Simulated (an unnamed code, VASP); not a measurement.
## Si2W: VASP beside the unnamed code

```xyz
3
Lattice="-1.6152 1.6152 3.9312 1.6152 -1.6152 3.9312 1.6152 1.6152 -3.9312" Properties=species:S:1:pos:R:3 pbc="T T T"
Si    0.0000    0.0000    2.6324
Si    0.0000    0.0000    5.2299
W     0.0000    0.0000    0.0000
```

Alike in both runs: functional PBE; k mesh 8 × 8 × 8; occupations gaussian, width 0.05 eV; no spin polarisation.

The unnamed code relaxed the structure, and its values are those at the end. VASP's run is a single point on that final structure, the one shown.

|  | VASP | unnamed code |
| --- | --- | --- |
| version | VASP 6.6.1 | unnamed code |
| potentials or method | VASP PAW PBE potentials, release 64 (Si, W_sv) | scalar-relativistic, plane waves, PAW |
| plane-wave cutoff (eV) | 520 | 420 |
| valence electrons in the cell | 22 | 22 |

```tsv
	VASP	unnamed code	unnamed code less VASP
gap on the k mesh at the Fermi level (eV)	none	none	-
pressure (GPa)	0.1	0.0	-0.06
```

A gap of «none» marks a metal or a gap that the smearing closes.

Spin-orbit coupling is off throughout.

Run times:

|  | VASP | unnamed code |
| --- | --- | --- |
| wall time | not given | 8.7 s |
| run on | 1 core | 1 thread |
| processor | Intel Xeon Platinum 8259CL (Skylake/Cascade Lake) | Intel Xeon Platinum 8488C (Sapphire Rapids) |
| launch command | `mpirun -np 1 vasp_std > vasp.out` | `dft run input.yaml --threads 1 --pin off --max-ram 2560MiB --backend cpu --events-out ev --progress --plain --runs-dir out` |

Each time is that of a single run on a host shared with other jobs, which can slow it. The unnamed code's time covers its whole relaxation, of 5 steps. The unnamed code was a development build. These times show the scale of the cost.
